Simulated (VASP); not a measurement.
Runs of VASP 6.6.1 on WSe2. The structure is that of space group P6_3/mmc (No. 194), or close to it. The cells are those of the table. 

| cell | gap on the mesh (eV) | pressure (GPa) | largest force (eV/Å) |
| --- | --- | --- | --- |
| a = 3.462, b = 3.462, c = 11.475 Å, angles 90.0, 90.0, 120.0°, 6 atoms | none | (a) | 1.77 |
| a = 3.004, b = 3.004, c = 15.233 Å, angles 90.0, 90.0, 120.0°, 6 atoms | none | -0.8 | 2.33 |
| a = 3.532, b = 3.532, c = 11.021 Å, angles 90.0, 90.0, 120.0°, 6 atoms | none | 5.3 | 2.28 |
| a = 3.371, b = 3.371, c = 12.097 Å, angles 90.0, 90.0, 120.0°, 6 atoms | 0.41 | (b) | 0.97 |
| a = 3.086, b = 3.086, c = 14.441 Å, angles 90.0, 90.0, 120.0°, 6 atoms | 0.36 | -1.3 | 1.91 |

Alike in all rows: task single point; level PBE+D3(BJ); potentials or basis VASP PAW PBE potentials, release 64 (W_sv, Se); no spin polarisation; k mesh 12 × 12 × 4; cutoff (eV) 520; smearing gaussian 0.05 eV.

Task: Fill in the values left out.

Result: (a) 3.9; (b) 2.0.

Caveats: spin-orbit coupling is left out, which moves the levels of the heavy elements; forces of over 1 eV/Å act on the atoms, so gaps and moduli don't describe the material at rest (at least some runs); the stress differs along the axes, from -4 to 20 GPa (at least some runs); the stress differs along the axes, from -29 to 13 GPa (at least some runs); the stress differs along the axes, from -6 to 27 GPa (at least some runs); the stress differs along the axes, from -2 to 11 GPa (at least some runs); the stress differs along the axes, from -22 to 9 GPa (at least some runs).

A k mesh can miss the band edges, and the runs leave out spin-orbit coupling on Se, W.

A gap of «none» marks levels without a gap at the run's occupations.

Cost: 5 timed runs behind this (PBE+D3(BJ) single point; inputs of 6 atoms) took 4.1 to 6.5 min of wall time each (median 5.3 min), on one MPI rank of virtual AMD Turin. Launch command: `mpirun -np 1 vasp_std > vasp.out`. The hosts were shared with other jobs.
